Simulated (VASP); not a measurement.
CoO:

```xyz
2
Lattice="0.0000 2.1315 2.1315 2.1315 0.0000 2.1315 2.1315 2.1315 0.0000" Properties=species:S:1:pos:R:3 pbc="T T T"
Co    0.0000    0.0000    0.0000
O     2.1315    2.1315    2.1315
```

```yaml
Program: VASP 6.6.1
Task: relaxation of cell and atoms
Functional: LDA
Potentials_or_basis: VASP PAW LDA potentials, release 64 (Co, O)
Cutoff: 600 eV
k_mesh: 9 × 9 × 9
Occupations: methfessel-paxton, width 0.1 eV
Spin: collinear spin, ferromagnetic start
Starting_moments: "[3.2, 0.0] μB"
```

At the start: pressure -21.4 GPa; volume 9.68 Å³/atom.

**Question.** How do energy, volume and symmetry change on relaxing?

**Answer.** Over 3 steps the energy falls by 101.1 meV/atom and the volume is 8.36 Å³/atom (-13.7 %); space group Fm-3m (No. 225, to 0.1 Å) before and after; moment 1.91 μB per cell.

Step by step:
| step | energy change (eV) | largest force (eV/Å) | pressure (GPa) | volume (Å³) |
| --- | --- | --- | --- | --- |
| 1 | 0.0000 | 0.0000 | -21.38 | 19.37 |
| 2 | -0.1765 | 0.0000 | 9.44 | 15.97 |
| 3 | -0.2023 | 0.0000 | -0.05 | 16.71 |

Final structure:
```
CELL_PARAMETERS angstrom
0.00000 2.02918 2.02918
2.02918 0.00000 2.02918
2.02918 2.02918 0.00000
ATOMIC_POSITIONS crystal
Co 0.00000 0.00000 0.00000
O 0.50000 0.50000 0.50000
```

Caveat: a cell with one magnetic atom can't hold antiferromagnetic order, which such compounds often take.

The LDA cell relaxation behind this (2 atoms in its input) took 41 s of wall time on one MPI rank of Intel Xeon 8481C. Command: `mpirun -np 1 vasp_std > vasp.out`. The host was shared, so the time is rough.
